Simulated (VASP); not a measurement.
Wanted: the native input for a VASP 6.6.1 run.

| Quantity | Value |
| --- | --- |
| Task | single point |
| Functional | PBE |
| Potentials or basis | VASP PAW PBE potentials, release 64 (Ga_d, O) |
| Cutoff | 520 eV |
| k mesh | 1 × 2 × 2, shifted |
| Occupations | gaussian, width 0.01 eV |
| Spin | no spin polarisation |
| Dipole correction | no |
| Further INCAR settings | ALGO = Normal; EDIFF = 1e-07; NBANDS = 55; ISYM = 0 |

The structure of Ga2O3 lies in POSCAR:

```
Ga2O3
1.0
    2.5289754500      1.4601046700      4.5413080100
   -2.5289754450      1.4601046700      4.5413080050
    0.0000000000     -2.9202092900      4.5413080200
Ga O
4 6
Direct
    0.8558413500      0.8558413500      0.8558413500
    0.6441586500      0.6441586500      0.6441586500
    0.1441586500      0.1441586500      0.1441586500
    0.3558413500      0.3558413500      0.3558413500
    0.7500000000      0.4469003100      0.0530996900
    0.4469003100      0.0530996900      0.7500000000
    0.0530996900      0.7500000000      0.4469003100
    0.2500000000      0.5530996900      0.9469003100
    0.9469003100      0.2500000000      0.5530996900
    0.5530996900      0.9469003100      0.2500000000
```

One way to write it, as run:

INCAR

```
SYSTEM = Ga2O3
PREC     = Accurate       ! precision mode
ENCUT    = 520            ! plane-wave cutoff, eV
EDIFF    = 1E-7           ! SCF threshold, eV
ISMEAR   = 0              ! smearing method
SIGMA    = 0.01           ! smearing width, eV
LREAL    = .FALSE.        ! projectors in reciprocal space
LASPH    = .TRUE.         ! aspherical terms in the spheres
NELM     = 100            ! most SCF steps
ALGO     = Normal         ! electronic algorithm
ISIF     = 2              ! what is computed and relaxed
LWAVE    = .FALSE.        ! write WAVECAR
LCHARG   = .FALSE.        ! write CHGCAR
GGA      = PE             ! functional
NBANDS   = 55             ! bands
ISYM     = 0
```

KPOINTS

```
Automatic mesh
0
Gamma
  1 2 2
  0.25 0.25 0.25
```

Potentials or basis: VASP PAW PBE potentials, release 64 (Ga_d, O).

Run with:

```bash
$ cat potpaw_PBE.64/Ga_d/POTCAR potpaw_PBE.64/O/POTCAR > POTCAR
$ mpirun -np 1 vasp_std > vasp.out
```

It gave:

```yaml
Pressure: 0.9 GPa
Largest_force: 0.011 eV/Å
Band_gap_on_the_k_mesh: 3.58 eV
```

Caveat: the k points lie up to 0.58 Å⁻¹ apart; a shifted mesh leaves out Γ, where band edges can lie.

Wall time 44 s on 1 thread of Intel(R) Xeon(R) 6975P-C (Granite Rapids), on a shared host, peak memory 0.23 GiB.
